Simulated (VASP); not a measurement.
# W (Fm-3m) in VASP: further runs, part 2 of 2

VASP 6.6.1. Earlier steps stand in the parts before.

### Step 4. Single point, LDA

This run uses another cell than the first one, of 15.55 Å³/atom.

The input, INCAR:

```
  ALGO = Normal
  EDIFF = 1E-6
  ENCUT = 500
  GGA = CA
  GGA_COMPAT = False
  ISIF = 2
  ISMEAR = -1
  LASPH = True
  LCHARG = False
  LREAL = False
  LWAVE = False
  NBANDS = 13
  NELM = 120
  PREC = Accurate
  SIGMA = 0.15
```

The input, KPOINTS:

```
k-points
0
Gamma
  20 20 20
```

The input, POSCAR:

```
W
1.0
    0.0000000000      1.9808619931      1.9808619931
    1.9808619931      0.0000000000      1.9808619931
    1.9808619931      1.9808619931      0.0000000000
W
1
Direct
    0.0000000000      0.0000000000      0.0000000000
```

Potentials or basis: VASP PAW LDA potentials, release 64 (W_sv).

Command:

```console
$ cat potpaw_LDA.64/W_sv/POTCAR > POTCAR
$ mpirun -np 1 vasp_std > vasp.out
```

OUTCAR:

```text
EDIFF = 1E-6
   ENCUT = 500
   GGA = CA
   ISIF = 2
   ISMEAR = -1
   LASPH = True
   LREAL = False
   NELM = 120
   PREC = Accurate

 ion  position               nearest neighbor table
   1  0.000  0.000  0.000-

  LATTYP: Found a face centered cubic cell.
 ALAT       =     3.9617239862

  Lattice vectors:

 A1 = (   0.0000000000,   1.9808619931,   1.9808619931)
 A2 = (   1.9808619931,   0.0000000000,   1.9808619931)
 A3 = (   1.9808619931,   1.9808619931,   0.0000000000)

Analysis of symmetry for initial positions (statically):
=====================================================================
 Subroutine PRICEL returns:
 Original cell was already a primitive cell.

 Routine SETGRP: Setting up the symmetry group for a
 face centered cubic supercell.

 Subroutine GETGRP returns: Found 48 space group operations
 (whereof 48 operations were pure point group operations)
 out of a pool of 48 trial point group operations.

The static configuration has the point symmetry O_h .

Analysis of symmetry for dynamics (positions and initial velocities):
=====================================================================
 Subroutine PRICEL returns:
 Original cell was already a primitive cell.

 Routine SETGRP: Setting up the symmetry group for a
 face centered cubic supercell.

 Subroutine GETGRP returns: Found 48 space group operations
 (whereof 48 operations were pure point group operations)
 out of a pool of 48 trial point group operations.

The dynamic configuration has the point symmetry O_h .

 Subroutine INISYM returns: Found 48 space group operations
 (whereof 48 operations are pure point group operations),
 and found     1 'primitive' translations

----------------------------------------------------------------------------------------

                                     Primitive cell

  volume of cell :      15.5451

  direct lattice vectors                    reciprocal lattice vectors
[... 112 lines left out ...]
   AEXX    =    0.0000 exact exchange contribution
   IVDW    =     0    specifies the selected vdW correction
   LEPSILON=     F    determine dielectric tensor
   LRPA    =     F    only Hartree local field effects (RPA)
 non-spin polarized calculation
  energy-cutoff  :      500.00
  volume of cell :       15.55
 maximum number of plane-waves:       411
   NGX = 11   NGY = 11   NGZ = 11

 number of electron      13.9999995 magnetization

 Free energy of the ion-electron system (eV)
  ---------------------------------------------------
  ext. energy  EPLUGINS =         0.00000000
  ---------------------------------------------------
  free energy    TOTEN  =       -13.65074646 eV

  energy without entropy =      -13.56809493  energy(sigma->0) =      -13.60942070

 E-fermi :  11.1431     XC(G=0): -13.9272

 val. band max:       11.1347319846   @ k =   0.2000   0.1000   0.0000
 cond. band min:      11.1457188463   @ k =  -0.2500   0.1000   0.0000
 fundamental gap:      0.0109868617
 Fermi energy:        11.1430907673

 k-point     1 :       0.0000    0.0000    0.0000
  band No.  band energies     occupation
      1     -62.0002      2.00000
      2     -25.7994      2.00000
      3     -25.7994      2.00000
      4     -25.7994      2.00000
      5       1.9449      2.00000
      6      10.4681      1.97802
      7      10.4681      1.97802
      8      10.4681      1.97802
      9      13.8096      0.00000
     10      13.8096      0.00000
     11      24.0556      0.00000
     12      29.4805      0.00000
     13      29.4805      0.00000
[... 354 lines left out ...]
  band No.  band energies     occupation
      1     -61.8816      2.00000
      2     -26.9746      2.00000
      3     -25.9939      2.00000
      4     -25.9461      2.00000
      5       5.2649      2.00000
      6      10.3455      1.99024
      7      10.4742      1.97712
      8      10.5442      1.96377
      9      14.9891      0.00000
     10      15.9533      0.00000
     11      23.0452      0.00000
     12      26.4496      0.00000
     13      31.9154      0.00000

 [... further k-points ...]

------------------------ aborting loop because EDIFF is reached ----------------------------------------

  FORCE on cell =-STRESS in cart. coord.  units (eV):
  Direction    XX          YY          ZZ          XY          YZ          ZX
  --------------------------------------------------------------------------------------
  -------------------------------------------------------------------------------------
  Total        0.4752974      0.4752974      0.4752974      0.0000000     -0.0000000      0.0000000
  in kB       48.9872865     48.9872865     48.9872865      0.0000000     -0.0000000      0.0000000
  external PRESSURE =      48.9872865 kB  Pullay stress =       0.0000000 kB

 VOLUME and BASIS-vectors are now :
 -----------------------------------------------------------------------------
  energy-cutoff  :      500.00
  volume of cell :       15.55
      direct lattice vectors                 reciprocal lattice vectors
     0.000000000  1.980861993  1.980861993    -0.252415363  0.252415363  0.252415363
     1.980861993  0.000000000  1.980861993     0.252415363 -0.252415363  0.252415363
     1.980861993  1.980861993  0.000000000     0.252415363  0.252415363 -0.252415363

 POSITION                                       TOTAL-FORCE (eV/Angst)
 -----------------------------------------------------------------------------------
      0.00000      0.00000      0.00000         0.000000     -0.000000     -0.000000
 -----------------------------------------------------------------------------------
    total drift:                                0.000000     -0.000000      0.000000

  FREE ENERGIE OF THE ION-ELECTRON SYSTEM (eV)
  ---------------------------------------------------
  free  energy   TOTEN  =       -13.6507464603 eV

  energy  without entropy=      -13.5680949330  energy(sigma->0) =      -13.60942070
```

OSZICAR:

```text
N       E                     dE             d eps       ncg     rms          rms(c)
DAV:   1     0.814231308167E+02    0.81423E+02   -0.73448E+03  6717   0.120E+03
DAV:   2    -0.126479991921E+02   -0.94071E+02   -0.90467E+02  7416   0.311E+02
DAV:   3    -0.142658980142E+02   -0.16179E+01   -0.16098E+01  7431   0.393E+01
DAV:   4    -0.142723969208E+02   -0.64989E-02   -0.64986E-02  7416   0.274E+00
DAV:   5    -0.142724504831E+02   -0.53562E-04   -0.53562E-04  7511   0.234E-01    0.211E+01
DAV:   6    -0.137814832889E+02    0.49097E+00   -0.39063E-01  7091   0.802E+00    0.854E+00
DAV:   7    -0.136557534877E+02    0.12573E+00   -0.18431E-01  7431   0.515E+00    0.400E-01
DAV:   8    -0.136507728851E+02    0.49806E-02   -0.41775E-03  6786   0.882E-01    0.515E-02
DAV:   9    -0.136507415323E+02    0.31353E-04   -0.61798E-05  8039   0.893E-02    0.369E-02
DAV:  10    -0.136507464769E+02   -0.49446E-05   -0.43032E-06  7011   0.266E-02    0.421E-03
DAV:  11    -0.136507464603E+02    0.16595E-07   -0.61183E-08  3973   0.285E-03
   1 F= -.13650746E+02 E0= -.13609421E+02  d E =-.826515E-01
```

Wall time 32 s (1 thread of Intel Xeon 8481C, shared host); peak memory 0.16 GiB.

What came out:

```yaml
Free_energy: -13.6507 eV
Pressure: 4.9 GPa
Band_gap_on_the_k_mesh: zero (bands 7 and 8 overlap by 4.18 eV)
```

Caveat: the cell stands under pressure; spin-orbit coupling is left out, which moves the levels of the heavy elements.

### Step 5. Summary

```csv
cell,k mesh,smearing,gap on the mesh (eV),pressure (GPa)
"a = 2.809 Å, angles 60.0°, 1 atom",18 × 18 × 18,gaussian 0.1 eV,none,1.9
"a = 2.787 Å, angles 60.0°, 1 atom",20 × 20 × 20,fermi-dirac 0.15 eV,none,10.0
"a = 2.801 Å, angles 60.0°, 1 atom",20 × 20 × 20,fermi-dirac 0.15 eV,none,4.9
```

Alike in all rows: task single point; level LDA; potentials or basis VASP PAW LDA potentials, release 64 (W_sv); no spin polarisation; cutoff (eV) 500.

Caveats: spin-orbit coupling is left out, which moves the levels of the heavy elements; the cell stands under pressure (at least some runs).

Absolute energies hang on the potentials; compare differences alone.

The gap in the log of VASP goes by the Fermi energy; the results here count the filled bands.